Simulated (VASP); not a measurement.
# Al (Pmma) in VASP: single point with LDA

Aim: the single point of Al with LDA.

All numbers are computed with VASP 6.6.1; they aren't measurements. Logs are shortened: lines on timing, memory, paths and dates and some standing lists are left out, and cuts for length are marked.

## (1) The cell of the first run

Symmetry: Pmma, No. 51, orthorhombic system. Conventional cell: a = 4.875 Å, b = 2.961 Å, c = 5.201 Å, α = 90.00°, β = 90.00°, γ = 90.00°. Within 3.9 Å of Al (site symmetry mm2) lie 4 Al at 2.94 to 2.96 Å.

## (2) Single point, LDA

Contents of INCAR:

```
PREC = Accurate
ENCUT = 500
EDIFF = 1E-6
ISMEAR = 1
SIGMA = 0.1
LREAL = F
LASPH = T
NELM = 120
ALGO = Normal
ISIF = 2
LWAVE = F
LCHARG = F
NBANDS = 10
GGA_COMPAT = F
```

Contents of KPOINTS:

```
regular mesh
0
Gamma
  5 8 5
```

Contents of POSCAR:

```
Al
1.0
    4.8754868300      0.0000000000      0.0000000000
    0.0000000000      2.9605289100      0.0000000000
    0.0000000000      0.0000000000      5.2014794100
Al
2
Direct
    0.7500000000      0.0000000000      0.8424926900
    0.2500000000      0.0000000000      0.1575073100
```

Potentials or basis: VASP PAW LDA potentials, release 64 (Al).

Command:

```sh
$ cat potpaw_LDA.64/Al/POTCAR > POTCAR
$ mpirun -np 1 vasp_std > vasp.out
```

OUTCAR:

```text
PREC = Accurate
   ENCUT = 500
   EDIFF = 1E-6
   ISMEAR = 1
   LREAL = F
   LASPH = T
   NELM = 120
   ISIF = 2

 ion  position               nearest neighbor table
   1  0.750  0.000  0.842-   2 2.94   2 2.94
   2  0.250  0.000  0.158-   1 2.94   1 2.94

  LATTYP: Found a simple orthorhombic cell.
 ALAT       =     2.9605289100
 B/A-ratio  =     1.6468296640
 C/A-ratio  =     1.7569426167

  Lattice vectors:

 A1 = (   0.0000000000,  -2.9605289100,   0.0000000000)
 A2 = (   4.8754868300,   0.0000000000,   0.0000000000)
 A3 = (   0.0000000000,   0.0000000000,   5.2014794100)

Analysis of symmetry for initial positions (statically):
=====================================================================
 Subroutine PRICEL returns:
 Original cell was already a primitive cell.

 Routine SETGRP: Setting up the symmetry group for a
 simple orthorhombic supercell.

 Subroutine GETGRP returns: Found  8 space group operations
 (whereof  4 operations were pure point group operations)
 out of a pool of  8 trial point group operations.

The static configuration has the point symmetry C_2h.
 The point group associated with its full space group is D_2h.

Analysis of symmetry for dynamics (positions and initial velocities):
=====================================================================
 Subroutine PRICEL returns:
 Original cell was already a primitive cell.

 Routine SETGRP: Setting up the symmetry group for a
 simple orthorhombic supercell.

 Subroutine GETGRP returns: Found  8 space group operations
 (whereof  4 operations were pure point group operations)
 out of a pool of  8 trial point group operations.

The dynamic configuration has the point symmetry C_2h.
 The point group associated with its full space group is D_2h.

 Subroutine INISYM returns: Found  8 space group operations
 (whereof  4 operations are pure point group operations),
 and found     1 'primitive' translations

----------------------------------------------------------------------------------------

                                     Primitive cell

  volume of cell :      75.0783

  direct lattice vectors                    reciprocal lattice vectors
     4.875486830  0.000000000  0.000000000     0.205107723  0.000000000  0.000000000
     0.000000000  2.960528910  0.000000000     0.000000000  0.337777482  0.000000000
     0.000000000  0.000000000  5.201479410     0.000000000  0.000000000  0.192252996

  length of vectors
     4.875486830  2.960528910  5.201479410     0.205107723  0.337777482  0.192252996

  position of ions in fractional coordinates (direct lattice)
     0.750000000  0.000000000  0.842492690
     0.250000000  0.000000000  0.157507310

  ion indices of the primitive-cell ions
   primitive index   ion index
                 1           1
                 2           2

----------------------------------------------------------------------------------------

 KPOINTS: regular mesh

Automatic generation of k-mesh.
 Grid dimensions read from file:
 generate k-points for:    5    8    5

 Generating k-lattice:

  Cartesian coordinates                     Fractional coordinates (reciprocal lattice)
     0.041021545  0.000000000  0.000000000     0.200000000  0.000000000  0.000000000
     0.000000000  0.042222185  0.000000000     0.000000000  0.125000000  0.000000000
     0.000000000  0.000000000  0.038450599     0.000000000  0.000000000  0.200000000

  Length of vectors
     0.041021545  0.042222185  0.038450599

  Shift w.r.t. Gamma in fractional coordinates (k-lattice)
     0.000000000  0.000000000  0.000000000

 Subroutine IBZKPT returns following result:
 ===========================================

 Found     45 irreducible k-points:

 Following reciprocal coordinates:
            Coordinates               Weight
  0.000000  0.000000  0.000000      1.000000
  0.200000  0.000000  0.000000      2.000000
  0.400000  0.000000  0.000000      2.000000
  0.000000  0.125000  0.000000      2.000000
  0.200000  0.125000  0.000000      4.000000
  0.400000  0.125000  0.000000      4.000000
[... 16 lines left out ...]
  0.200000  0.250000  0.200000      8.000000
  0.400000  0.250000  0.200000      8.000000
 [... further k-points ...]
   k-points           NKPTS =     45   k-points in BZ     NKDIM =     45   number of bands    NBANDS=     10
   number of dos      NEDOS =    301   number of ions     NIONS =      2
   total plane-waves  NPLWV =  34560
   dimension x,y,z NGX =    36 NGY =   24 NGZ =   40
   dimension x,y,z NGXF=    72 NGYF=   48 NGZF=   80
   ions per type =               2
   NGX,Y,Z   is equivalent  to a cutoff of  12.28, 13.48, 12.78 a.u.
   NGXF,Y,Z  is equivalent  to a cutoff of  24.55, 26.95, 25.57 a.u.
 SYSTEM =  unknown system
   PREC   = accura    normal or accurate (medium, high low for compatibility)
   ISTART =      0    job   : 0-new  1-cont  2-samecut
   ICHARG =      2    charge: 1-file 2-atom 10-const
   ISPIN  =      1    spin polarized calculation?
   LNONCOLLINEAR =      F non collinear calculations
   LSORBIT =      F    spin-orbit coupling
   LASPH  =      T    aspherical Exc in radial PAW
   ENCUT  =  500.0 eV  36.75 Ry    6.06 a.u.   8.89  5.40  9.48*2*pi/ulx,y,z
   NELM   =    120;   NELMIN=  2; NELMDL= -5     # of ELM steps
   EDIFF  = 0.1E-05   stopping-criterion for ELM
   LREAL  =      F    real-space projection
   EDIFFG = 0.1E-04   stopping-criterion for IOM
   NSW    =      0    number of steps for IOM
   IBRION =     -1    ionic relax: 0-MD 1-quasi-New 2-CG
   NFREE  =      0    steps in history (QN), initial steepest desc. (CG)
   ISIF   =      2    stress and relaxation
   ISYM   =      2    0-nonsym 1-usesym 2-fastsym
   POTIM  = 0.5000    time-step for ionic-motion
   TEBEG  =    0.0;   TEEND  =   0.0 temperature during run
   PSTRESS=    0.0 pullay stress
   NELECT =       6.0000    total number of electrons
   NUPDOWN=      -1.0000    fix difference up-down
   EMIN   =  10.00;   EMAX   =-10.00  energy-range for DOS
   EFERMI =   0.00;   METHOD = LEGACY
   ISMEAR =     1;   SIGMA  =   0.10  broadening in eV -4-tet -1-fermi 0-gaus
   EFERMI_NEDOS =   21; number of points for ismear=-14 and -15
   IALGO  =     38    algorithm
   IMIX   =      4    mixing-type and parameters
     AMIX     =   0.40;   BMIX     =  1.00
     AMIX_MAG =   1.60;   BMIX_MAG =  1.00
  volume/ion in A,a.u.               =      37.54       253.33
  Fermi-wavevector in a.u.,A,eV,Ry     =   0.705159  1.332558  6.765491  0.497250
  Thomas-Fermi vector in A             =   1.790596
   LORBIT       =      0    0 simple, 1 ext, 2 COOP (PROOUT), +10 PAW based schemes
   GGA     = CA    functional components
   LHFCALC =     F    Hartree Fock is set to
   AEXX    =    0.0000 exact exchange contribution
   IVDW    =     0    specifies the selected vdW correction
   LEPSILON=     F    determine dielectric tensor
   LRPA    =     F    only Hartree local field effects (RPA)
 non-spin polarized calculation
 Methfessel and Paxton  Order N= 1 SIGMA  =   0.10
  energy-cutoff  :      500.00
  volume of cell :       75.08
 maximum number of plane-waves:      1925
 NGX is ok and might be reduce to    36
   NGX = 17   NGY = 11   NGZ = 19

 number of electron       6.0000000 magnetization

 Free energy of the ion-electron system (eV)
  ---------------------------------------------------
  ext. energy  EPLUGINS =         0.00000000
  ---------------------------------------------------
  free energy    TOTEN  =        -5.96355486 eV

  energy without entropy =       -5.96294436  energy(sigma->0) =       -5.96335136

 E-fermi :   1.2602     XC(G=0):  -7.3511

 val. band max:        1.2567293651   @ k =   0.4000   0.1250   0.2000
 cond. band min:       1.2634008604   @ k =   0.2000   0.0000   0.0000
 fundamental gap:      0.0066714952
 Fermi energy:         1.2602444554

 k-point     1 :       0.0000    0.0000    0.0000
  band No.  band energies     occupation
      1      -5.8329      2.00000
      2      -1.7800      2.00000
      3       0.3245      2.00000
      4       1.1097      2.05483
      5       2.7481     -0.00000
      6       5.7255      0.00000
      7       7.1342      0.00000
      8       7.1813      0.00000
      9       7.9072      0.00000
     10       9.4792      0.00000

 k-point     2 :       0.2000    0.0000    0.0000
  band No.  band energies     occupation
      1      -5.6043      2.00000
      2      -2.5553      2.00000
      3       0.4834      2.00000
      4       1.2634      0.94661
      5       3.9220      0.00000
      6       4.4395      0.00000
      7       5.5620      0.00000
      8       8.7794      0.00000
      9       9.6637      0.00000
     10      10.0214      0.00000

 k-point     3 :       0.4000    0.0000    0.0000
  band No.  band energies     occupation
      1      -4.9293      2.00000
      2      -3.8553      2.00000
      3       1.0090      2.00219
      4       1.4616     -0.01532
      5       3.4115      0.00000
      6       3.8651      0.00000
      7       6.7477      0.00000
      8       9.7172      0.00000
      9      10.1991      0.00000
     10      10.9085      0.00000

 k-point     4 :       0.0000    0.1250    0.0000
  band No.  band energies     occupation
      1      -5.5754      2.00000
      2      -1.5218      2.00000
      3       0.5562      2.00000
      4       1.3502     -0.02276
      5       2.9905     -0.00000
      6       5.9538      0.00000
      7       6.1337      0.00000
      8       7.3808      0.00000
      9       8.1479      0.00000
     10       8.1556      0.00000
[... 222 lines left out ...]
 k-point    22 :       0.0000    0.2500    0.2000
  band No.  band energies     occupation
      1      -4.7007      2.00000
      2      -1.1959      2.00000
      3       1.3261      0.11079
      4       2.2147     -0.00000
      5       3.3473      0.00000
      6       4.1526      0.00000
      7       5.8122      0.00000
      8       6.6248      0.00000
      9       7.5463      0.00000
     10       9.7686      0.00000

 k-point    23 :       0.2000    0.2500    0.2000
  band No.  band energies     occupation
      1      -4.4751      2.00000
      2      -1.6557      2.00000
      3       0.7528      2.00000
      4       2.7429     -0.00000
      5       3.6640      0.00000
      6       4.3328      0.00000
      7       5.6142      0.00000
      8       6.5018      0.00000
      9       7.8619      0.00000
     10       9.1069      0.00000

 k-point    24 :       0.4000    0.2500    0.2000
  band No.  band energies     occupation
      1      -3.8124      2.00000
      2      -2.7792      2.00000
      3       1.0430      2.00881
      4       1.9353     -0.00000
      5       4.2571      0.00000
      6       4.7201      0.00000
      7       5.6657      0.00000
      8       6.3888      0.00000
      9       8.0543      0.00000
     10       9.5715      0.00000

 [... further k-points ...]

------------------------ aborting loop because EDIFF is reached ----------------------------------------

  FORCE on cell =-STRESS in cart. coord.  units (eV):
  Direction    XX          YY          ZZ          XY          YZ          ZX
  --------------------------------------------------------------------------------------
  -------------------------------------------------------------------------------------
  Total       -3.1776487     -3.3132299     -2.4434131      0.0000000      0.0000000     -0.0000000
  in kB      -67.8113333    -70.7046501    -52.1426753      0.0000000      0.0000000     -0.0000000
  external PRESSURE =     -63.5528862 kB  Pullay stress =       0.0000000 kB

 VOLUME and BASIS-vectors are now :
 -----------------------------------------------------------------------------
  energy-cutoff  :      500.00
  volume of cell :       75.08
      direct lattice vectors                 reciprocal lattice vectors
     4.875486830  0.000000000  0.000000000     0.205107723  0.000000000  0.000000000
     0.000000000  2.960528910  0.000000000     0.000000000  0.337777482  0.000000000
     0.000000000  0.000000000  5.201479410     0.000000000  0.000000000  0.192252996

 POSITION                                       TOTAL-FORCE (eV/Angst)
 -----------------------------------------------------------------------------------
      3.65662      0.00000      4.38221         0.000000      0.000000      0.426034
      1.21887      0.00000      0.81927        -0.000000      0.000000     -0.426034
 -----------------------------------------------------------------------------------
    total drift:                               -0.000000      0.000000     -0.000000

  FREE ENERGIE OF THE ION-ELECTRON SYSTEM (eV)
  ---------------------------------------------------
  free  energy   TOTEN  =        -5.9635548577 eV

  energy  without entropy=       -5.9629443581  energy(sigma->0) =       -5.96335136
```

Run time: 12 s. Hardware: 1 thread of Intel Xeon Platinum 8259CL at 2.50GHz (Skylake/Cascade Lake), shared host; peak memory 0.15 GiB.

What came out:

* Free energy: -5.9636 eV
* Pressure: -6.4 GPa
* Largest force: 0.426 eV/Å
* Band gap on the k mesh: zero (bands 3 and 4 overlap by 1.92 eV)

Forces on the atoms (eV/Å):
```
Al   0.000  0.000  0.426
Al   0.000  0.000 -0.426
```

Caveat: the cell stands under tension.
